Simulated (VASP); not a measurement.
# BaO (Fm-3m) in VASP: notebook, part 2 of 2

VASP 6.6.1. Earlier steps stand in the parts before.

## Step 5: Single point, r2SCAN

This run uses another cell than the first one, of 19.97 Å³/atom.

Contents of POSCAR:

```
BaO
1.0
    0.0000000000      2.7128332818      2.7128332818
    2.7128332818      0.0000000000      2.7128332818
    2.7128332818      2.7128332818      0.0000000000
Ba O
1 1
Direct
    0.0000000000      0.0000000000      0.0000000000
    0.5000000000      0.5000000000      0.5000000000
```

Contents of INCAR.step1:

```
SYSTEM = BaO
PREC = Accurate
ENCUT = 660
ISMEAR = -1
SIGMA = 0.05
LREAL = .FALSE.
LASPH = .TRUE.
NELM = 120
NBANDS = 15
GGA = PE
ALGO = Normal
EDIFF = 1E-5
LWAVE = .TRUE.
LCHARG = .FALSE.
GGA_COMPAT = .FALSE.
```

Contents of INCAR.step2:

```
SYSTEM = BaO
PREC = Accurate
ENCUT = 660
EDIFF = 1E-6
ISMEAR = -1
SIGMA = 0.05
LREAL = .FALSE.
LASPH = .TRUE.
NELM = 120
ALGO = Normal
ISIF = 2
LWAVE = .FALSE.
LCHARG = .FALSE.
METAGGA = R2SCAN
LMIXTAU = .TRUE.
NBANDS = 15
ISTART = 1
GGA_COMPAT = .FALSE.
```

Contents of KPOINTS:

```
regular mesh
0
G
  8 8 8
  0 0 0
```

Potentials or basis: VASP PAW PBE potentials, release 64 (Ba_sv, O).

Started as:

```sh
$ cat potpaw_PBE.64/Ba_sv/POTCAR potpaw_PBE.64/O/POTCAR > POTCAR
$ cp INCAR.step1 INCAR
$ mpirun -np 1 vasp_std > vasp.out
$ cp INCAR.step2 INCAR
$ mpirun -np 1 vasp_std > vasp.out
```

OUTCAR:

```text
SYSTEM = BaO
   PREC = Accurate
   ENCUT = 660
   EDIFF = 1E-6
   ISMEAR = -1
   LREAL = .FALSE.
   LASPH = .TRUE.
   NELM = 120
   ISIF = 2
   METAGGA = R2SCAN
   ISTART = 1

 ion  position               nearest neighbor table
   1  0.000  0.000  0.000-   2 2.71   2 2.71   2 2.71   2 2.71   2 2.71   2 2.71
   2  0.500  0.500  0.500-   1 2.71   1 2.71   1 2.71   1 2.71   1 2.71   1 2.71

  LATTYP: Found a face centered cubic cell.
 ALAT       =     5.4256665636

[... 618 lines left out ...]
 [... further k-points ...]

------------------------ aborting loop because EDIFF is reached ----------------------------------------

  FORCE on cell =-STRESS in cart. coord.  units (eV):
  Direction    XX          YY          ZZ          XY          YZ          ZX
  --------------------------------------------------------------------------------------
  -------------------------------------------------------------------------------------
  Total        1.9321900      1.9321900      1.9321900      0.0000000     -0.0000000      0.0000000
  in kB       77.5284494     77.5284494     77.5284494      0.0000000     -0.0000000      0.0000000
  external PRESSURE =      77.5284494 kB  Pullay stress =       0.0000000 kB

 VOLUME and BASIS-vectors are now :
 -----------------------------------------------------------------------------
  energy-cutoff  :      660.00
  volume of cell :       39.93
      direct lattice vectors                 reciprocal lattice vectors
     0.000000000  2.712833282  2.712833282    -0.184309151  0.184309151  0.184309151
     2.712833282  0.000000000  2.712833282     0.184309151 -0.184309151  0.184309151
     2.712833282  2.712833282  0.000000000     0.184309151  0.184309151 -0.184309151

 POSITION                                       TOTAL-FORCE (eV/Angst)
 -----------------------------------------------------------------------------------
      0.00000      0.00000      0.00000        -0.000000      0.000000      0.000000
      2.71283      2.71283      2.71283         0.000000     -0.000000     -0.000000
 -----------------------------------------------------------------------------------
    total drift:                                0.000000     -0.000000      0.000000

  FREE ENERGIE OF THE ION-ELECTRON SYSTEM (eV)
  ---------------------------------------------------
  free  energy   TOTEN  =       -37.7485303863 eV

  energy  without entropy=      -37.7485303862  energy(sigma->0) =      -37.74853039
```

OSZICAR.step1:

```text
N       E                     dE             d eps       ncg     rms          rms(c)
DAV:   1     0.928592554589E+02    0.92859E+02   -0.92632E+03   870   0.121E+03
DAV:   2    -0.961768364871E+01   -0.10248E+03   -0.91131E+02  1188   0.223E+02
DAV:   3    -0.142957308952E+02   -0.46780E+01   -0.46425E+01  1134   0.483E+01
DAV:   4    -0.143545061814E+02   -0.58775E-01   -0.58772E-01   982   0.542E+00
DAV:   5    -0.143555755337E+02   -0.10694E-02   -0.10693E-02  1103   0.666E-01    0.989E+00
DAV:   6    -0.119250571712E+02    0.24305E+01   -0.84924E+00   912   0.229E+01    0.641E+00
DAV:   7    -0.117248685065E+02    0.20019E+00   -0.57001E-01   962   0.614E+00    0.246E+00
DAV:   8    -0.117001033792E+02    0.24765E-01   -0.93371E-02  1066   0.317E+00    0.516E-01
DAV:   9    -0.117011393174E+02   -0.10359E-02   -0.82890E-03  1010   0.891E-01    0.158E-01
DAV:  10    -0.117022805971E+02   -0.11413E-02   -0.23846E-03   919   0.406E-01    0.463E-02
DAV:  11    -0.117022601200E+02    0.20477E-04   -0.17610E-04  1066   0.119E-01    0.227E-02
DAV:  12    -0.117022689200E+02   -0.88001E-05   -0.27738E-05   947   0.520E-02
   1 F= -.11702269E+02 E0= -.11702269E+02  d E =-.860414E-09
```

It took 33 s on 1 thread of Intel Xeon 6975P-C (Granite Rapids), shared host; peak memory 0.19 GiB.

What came out:

```yaml
Free_energy: -37.7485 eV
Pressure: 7.8 GPa
Band_gap_on_the_k_mesh: 2.07 eV
```

Levels at points of the mesh, in eV from the valence-band top:
| k point | band 6 | band 7 | band 8 | band 9 | band 10 | band 11 |
| --- | --- | --- | --- | --- | --- | --- |
| (0.00, 0.00, 0.00) | -0.56 | -0.56 | -0.56 | 4.41 | 5.06 | 5.06 |
| (0.50, 0.00, 0.00) | -2.24 | -1.82 | -1.82 | 5.36 | 7.83 | 7.83 |
| (0.50, 0.50, 0.00) | -0.28 | -0.28 | 0.00 | 2.07 | 6.82 | 9.82 |

Caveat: the cell stands under pressure; the PAW data sets were made with another functional, which shifts forces and pressure a little; spin-orbit coupling is left out, which moves the levels of the heavy elements. A k mesh can miss the band edges.

## Step 6: The runs side by side

```csv
level,potentials or basis,cell,cutoff (eV),gap on the mesh (eV),pressure (GPa)
LDA,"VASP PAW LDA potentials, release 64 (Ba_sv, O)","a = 3.940 Å, angles 60.0°, 2 atoms",600,1.89,-3.9
LDA,"VASP PAW LDA potentials, release 64 (Ba_sv, O)","a = 3.965 Å, angles 60.0°, 2 atoms",600,1.95,-5.1
r2SCAN,"VASP PAW PBE potentials, release 64 (Ba_sv, O)","a = 3.810 Å, angles 60.0°, 2 atoms",660,1.98,10.2
r2SCAN,"VASP PAW PBE potentials, release 64 (Ba_sv, O)","a = 3.837 Å, angles 60.0°, 2 atoms",660,2.07,7.8
```

Alike in all rows: task single point; no spin polarisation; k mesh 8 × 8 × 8; smearing fermi-dirac 0.05 eV.

Caveats: spin-orbit coupling is left out, which moves the levels of the heavy elements; the cell stands under tension (at least some runs); the cell stands under pressure (at least some runs); the PAW data sets were made with another functional, which shifts forces and pressure a little (at least some runs).

Total energies depend on the potentials used, so only differences within one code and one set of settings carry meaning.
